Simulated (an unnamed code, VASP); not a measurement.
## One calculation of InSb, two programs

```
In Sb
1.0
    -0.02649    3.28471    3.31120
     3.28471   -0.02649    3.31120
     3.25823    3.25823    0.00000
In Sb
1 1
Direct
  0.99875 0.99875 0.00125
  0.25125 0.25125 0.24875
```

Alike in both runs: task single point; functional r2SCAN; k mesh 10 × 10 × 10; occupations gaussian, width 0.01 eV; no spin polarisation.

```csv
,VASP,unnamed code
version,VASP 6.6.1,unnamed code
potentials or method,"VASP PAW PBE potentials, release 64 (In_d, Sb)","scalar-relativistic, plane waves, PAW"
plane-wave cutoff (eV),550,500
valence electrons in the cell,18,28
```

The unnamed code gave:

| Quantity | Value |
| --- | --- |
| gap on the k mesh at the Fermi level (eV) | 0.07 |
| least direct gap on the mesh (eV) | 0.07 |

Problem. Estimate VASP's values.

Solution. gap on the k mesh at the Fermi level (eV): 0.08; least direct gap on the mesh (eV): 0.08.

VASP's potentials were made for PBE, not for r2SCAN. VASP's potentials hold 18 valence electrons a cell and the unnamed code's 28, so a difference there can come from the potentials and not from the codes.

Spin-orbit coupling is off throughout.

Time and hardware:

|  | VASP | unnamed code |
| --- | --- | --- |
| wall time | not given | 14 s |
| run on | 1 core | 4 threads |
| processor | virtual AMD Turin | Arm Neoverse V2 |
| launch command | `mpirun -np 1 vasp_std > vasp.out` | `dft run input.yaml --threads 4 --pin off --max-ram 10240MiB --backend cpu --events-out ev --progress --plain --runs-dir out` |

Each run was timed once on a host shared with other jobs, which can slow it. A time includes anything else that the run computed. The unnamed code was a development build.
